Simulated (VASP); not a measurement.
# HF: relaxation of cell and atoms with PBEsol

HF:

```xyz
2
Lattice="2.5741 0.0000 0.0000 0.0000 2.5741 0.0000 0.0000 0.0000 2.5741" Properties=species:S:1:pos:R:3 pbc="T T T"
H     0.0000    0.0000    0.0000
F     1.2870    1.2870    1.2870
```

```
Program                : VASP 6.6.1
Task                   : relaxation of cell and atoms
Functional             : PBEsol
Potentials or basis    : VASP PAW PBE potentials, release 64 (H, F)
Cutoff                 : 600 eV
k mesh                 : 8 × 8 × 8
Occupations            : fermi-dirac, width 0.03 eV
Spin                   : no spin polarisation
Dipole correction      : no
Further INCAR settings : ALGO = Normal; EDIFF = 1e-07; IBRION = 2; EDIFFG = -0.01; NSW = 100; ISIF = 3
```

```
Relaxed volume                        : 5.90 Å³/atom
Relaxed cell                          : a = 2.277 Å, b = 2.277 Å, c = 2.277 Å, α = 90.00°, β = 90.00°, γ = 90.00°
Space group after relaxing (to 0.1 Å) : Pm-3m (No. 221)
Energy gained by relaxing             : 239.7 meV/atom
Ionic steps                           : 5
Pressure after relaxing               : -0.1 GPa
Band gap on the k mesh                : zero (bands 4 and 5 overlap by 0.70 eV)
```

Step by step:
| step | energy change (eV) | largest force (eV/Å) | pressure (GPa) | volume (Å³) |
| --- | --- | --- | --- | --- |
| 1 | 0.0000 | 0.0000 | -20.72 | 17.06 |
| 2 | -0.3102 | 0.0000 | -16.73 | 14.48 |
| 3 | -0.4689 | 0.0000 | -5.55 | 12.37 |
| 4 | -0.4782 | 0.0000 | 2.16 | 11.59 |
| 5 | -0.4794 | 0.0000 | -0.14 | 11.80 |

Final structure:
```
CELL_PARAMETERS angstrom
2.27653 0.00000 0.00000
0.00000 2.27653 0.00000
0.00000 0.00000 2.27653
ATOMIC_POSITIONS crystal
H 0.00000 0.00000 0.00000
F 0.50000 0.50000 0.50000
```

Levels at points of the mesh, in eV from the Fermi level:
```tsv
k point	band 1	band 2	band 3	band 4	band 5	band 6	band 7	band 8
(0.00, 0.00, 0.00)	-23.01	-0.98	-0.98	-0.98	-0.74	22.66	22.66	28.47
(0.50, 0.00, 0.00)	-21.57	-7.77	-0.45	-0.45	4.90	13.86	27.91	27.91
(0.50, 0.50, 0.00)	-20.52	-4.62	-4.62	-0.04	0.92	19.26	19.26	25.03
(0.50, 0.50, 0.50)	-19.66	-3.36	-3.36	-3.36	4.03	15.07	15.07	15.07
```

It took 20 s on 1 thread of Intel(R) Xeon(R) Processor (Emerald Rapids) (shared host), peak memory 0.14 GiB.

Caveat: the volume moved by over 15 % at a fixed basis, so the end points are rough; the nearest neighbours stand farther apart than a usual bond; the PAW data sets were made with another functional, which shifts forces and pressure a little.
